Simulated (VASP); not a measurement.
A run of VASP 6.6.1 is set up as follows.

Contents of INCAR:

```
ALGO = Fast ; EDIFF = 1E-6
ENCUT = 520 ; GGA = PE
ISIF = 2 ; ISMEAR = 0
LASPH = T ; LCHARG = F
LREAL = F ; LWAVE = F
NBANDS = 61 ; NELM = 80
PREC = Accurate ; SIGMA = 0.2
```

KPOINTS

```
k-points
0
Gamma
  6 6 1
```

Contents of POSCAR:

```
AlGa5Sb6
1.0
    4.3807087957      0.0000000000      0.0000000000
   -2.1903543979      3.7938051037      0.0000000000
    0.0000000000      0.0000000000     21.6619562000
Al Ga Sb
1 5 6
Direct
    0.3333333333      0.6666666667      0.3332180000
    0.6666666667      0.3333333333      0.1667060000
    0.6666666667      0.3333333333      0.5004180000
    0.6666666667      0.3333333333      0.8334750000
    0.3333333333      0.6666666667      0.0000940000
    0.3333333333      0.6666666667      0.6668720000
    0.6666666667      0.3333333333      0.2913630000
    0.6666666667      0.3333333333      0.6249820000
    0.6666666667      0.3333333333      0.9581470000
    0.3333333333      0.6666666667      0.1247610000
    0.3333333333      0.6666666667      0.4582240000
    0.3333333333      0.6666666667      0.7915400000
```

Potentials or basis: VASP PAW PBE potentials, release 64 (Al, Ga_d, Sb).

Launch:

```console
$ cat potpaw_PBE.64/Al/POTCAR potpaw_PBE.64/Ga_d/POTCAR potpaw_PBE.64/Sb/POTCAR > POTCAR
$ mpirun -np 1 vasp_std > vasp.out
```

Problem. What does it give for the band gap on the k mesh?

Solution. Zero (filled and empty bands touch).

Problem. Predict the largest force.

Solution. 0.018 eV/Å.

Problem. Estimate the pressure.

Solution. 0.2 GPa.

Stress tensor (GPa, compression positive):
```
0.22 0.00 0.00
0.00 0.22 0.00
0.00 0.00 0.09
```

Caveat: semilocal functionals underestimate gaps, and a narrow one can read as zero; spin-orbit coupling is left out, which moves the levels of the heavy elements.

Run time: the PBE single point behind this (12 atoms in its input) took 6.6 min of wall time on one MPI rank of virtual AMD Turin. The host was shared with other jobs.
